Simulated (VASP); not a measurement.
Runs of VASP 6.6.1 on SrO. The structure is that of space group Pm-3m (No. 221), or close to it. The cells are those of the table. 

| task | level | spin | cell | k mesh | cutoff (eV) | smearing | grid for exact exchange (PRECFOCK) | share of exact exchange | screening parameter | gap on the mesh (eV) | pressure (GPa) |
| --- | --- | --- | --- | --- | --- | --- | --- | --- | --- | --- | --- |
| relaxation of cell and atoms | r2SCAN | off | relaxed from a = 3.134 Å, 2 atoms | 8 × 8 × 8 | 600 | fermi-dirac 0.02 eV | - | - | - | 3.24 | 0.0 |
| dielectric tensor | r2SCAN | off | a = 3.103 Å, 2 atoms | 6 × 6 × 6 | 520 | gaussian 0.01 eV | - | - | - | 3.24 | - |
| single point | HSE06 | off | a = 3.100 Å, 2 atoms | 6 × 6 × 6 | 520 | fermi-dirac 0.02 eV | Normal | 0.25 | 0.2079 1/Å | 4.27 | (a) |
| single point | PBE | non-collinear, zero start, SOC | a = 3.103 Å, 2 atoms | 8 × 8 × 8 | 520 | gaussian 0.01 eV | - | - | - | - | 3.6 |

Alike in all rows: potentials or basis VASP PAW PBE potentials, release 64 (Sr_sv, O).

**Question.** Fill in the values left out.

**Answer.** (a) 0.8.

Caveats: the structure was generated, so it needn't be the stable form of SrO; the PAW data sets were made with another functional, which shifts forces and pressure a little (at least some runs); the cell stands under pressure (at least some runs).

A k mesh can miss the band edges, and rows without SOC leave out spin-orbit coupling on Sr.

Time and hardware: 4 timed runs behind this (inputs of 2 atoms) needed 35 s to 56 min of wall time each, on one MPI rank of Intel Xeon 8259CL or Intel Xeon Platinum 8259CL (Skylake/Cascade Lake). Among them: PBE single point with spin-orbit coupling, 35 s; r2SCAN cell relaxation, 2.5 min; HSE06 single point, 56 min. The times give a sense of scale, and aren't a controlled comparison. The hosts were shared, so the times are rough.
